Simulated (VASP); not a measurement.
Here is a VASP 6.6.1 calculation.

Contents of INCAR:

```
SYSTEM = TiSi18N24
PREC = Accurate
ENCUT = 520
EDIFF = 1E-6
ISMEAR = -1
SIGMA = 0.01
LREAL = Auto
LASPH = .TRUE.
NELM = 120
ALGO = Normal
ISIF = 2
LWAVE = .FALSE.
LCHARG = .FALSE.
GGA = PE
NBANDS = 129
NELECT = 202.0
GGA_COMPAT = .FALSE.
ISYM = -1
```

File KPOINTS:

```
explicit points
1
Reciprocal
  0.25000000   0.25000000   0.25000000 1
```

File POSCAR:

```
TiSi18N24
1.0
    7.6633883300      0.0000000000      0.0000000000
   -3.8316941700      6.6366889800      0.0000000000
    0.0000000000      0.0000000000      8.7784169900
Si N Ti
18 24 1
Direct
    0.2269639515      0.8242878364      0.2486493866
    0.4066017668      0.2316135357      0.0826125030
    0.8212687217      0.5901964085      0.0831243265
    0.1760479608      0.4070624687      0.2481185392
    0.5908743799      0.7671911424      0.2490453578
    0.7671577190      0.1725227751      0.0827546699
    0.2336849904      0.8271395596      0.5867569296
    0.4102958581      0.2376323502      0.4134598532
    0.8241253500      0.5890265480      0.4151624381
    0.1753153804      0.4141676683      0.5869170952
    0.5900011021      0.7623352571      0.5871404840
    0.7651466831      0.1718704920      0.4145606211
    0.2276808469      0.8248583016      0.9187391086
    0.4086516611      0.2335471806      0.7536219808
    0.8215331170      0.5900915369      0.7533936936
    0.1752569181      0.4068353976      0.9190762992
    0.5895841566      0.7653795462      0.9189429039
    0.7689455705      0.1730789259      0.7533862891
    0.3311630261      0.6678622448      0.2550943983
    0.6652792844      0.3301979355      0.0833340454
    0.9661290228      0.6641075110      0.2504451546
    0.2944175074      0.9697915662      0.0845993077
    0.6667005748      0.6974756560      0.0849235119
    0.3360957040      0.3069075568      0.2492883401
    0.0299275500      0.3280443014      0.0845048715
    0.6972420890      0.0280557068      0.2506224075
    0.3338952682      0.6707252688      0.5823703756
    0.6665072261      0.3305918066      0.4197585970
    0.9678132149      0.6812695327      0.5840194201
    0.2794322568      0.9717633325      0.4194104705
    0.6798804832      0.7091377966      0.4195151591
    0.3198621167      0.2918441720      0.5829166017
    0.0315300832      0.3148268672      0.4194980717
    0.7185881131      0.0279833816      0.5834649921
    0.3304120723      0.6673317091      0.9160518359
    0.6666313591      0.3300391214      0.7462983369
    0.9660036633      0.6668528559      0.9171658181
    0.2932599716      0.9713272717      0.7509455301
    0.6622519427      0.6915136469      0.7518992328
    0.3328660123      0.3034627668      0.9170787864
    0.0313194313      0.3276469647      0.7509640984
    0.6991579419      0.0270796176      0.9166623104
    0.0115762680      0.0125264270      0.5229800550
```

Potentials or basis: VASP PAW PBE potentials, release 64 (Si, N, Ti_sv).

Launch:

```sh
$ cat potpaw_PBE.64/Si/POTCAR potpaw_PBE.64/N/POTCAR potpaw_PBE.64/Ti_sv/POTCAR > POTCAR
$ mpirun -np 1 vasp_std > vasp.out
```

Task: Predict the largest force.

Result: 0.969 eV/Å.

Forces on the atoms (eV/Å):
```
Si   0.031 -0.007  0.013
Si  -0.005 -0.011  0.002
Si   0.008  0.009  0.005
Si   0.001  0.008  0.025
Si   0.003  0.031  0.013
Si   0.002  0.021  0.010
Si   0.022  0.012  0.062
Si   0.023 -0.002  0.047
Si   0.021  0.030  0.010
Si   0.059 -0.100  0.046
Si  -0.025  0.035  0.036
Si  -0.020  0.014  0.025
Si   0.045 -0.001  0.024
Si  -0.026 -0.064 -0.020
Si  -0.003  0.008  0.024
Si  -0.013  0.009  0.008
Si   0.005  0.029  0.027
Si  -0.014  0.047  0.016
N    0.026 -0.005  0.028
N   -0.009  0.014  0.010
N    0.019  0.007  0.001
N    0.021  0.007  0.027
N    0.018  0.008  0.027
N   -0.013 -0.039  0.034
N   -0.005  0.009  0.029
N   -0.006  0.017  0.008
N    0.005 -0.052 -0.003
N   -0.005  0.037  0.004
N   -0.029  0.094 -0.002
N    0.006 -0.012 -0.011
N    0.065  0.146  0.026
N   -0.018 -0.097 -0.014
N   -0.003 -0.022  0.006
N   -0.090  0.028  0.027
N    0.033 -0.004  0.056
N   -0.034  0.029  0.005
N    0.008  0.036  0.017
N    0.186 -0.019  0.080
N    0.028  0.064  0.031
N   -0.032 -0.037 -0.004
N   -0.108  0.145  0.065
N    0.025  0.014  0.020
Ti  -0.202 -0.436 -0.841
```

Caveat: the cell carries a net charge on a neutralising background, which shifts energy and pressure.

The PBE single point behind this (43 atoms in its input) took 11 min (wall time) on one MPI rank of Intel Xeon 8259CL. The host was shared with other jobs, which can slow a run.
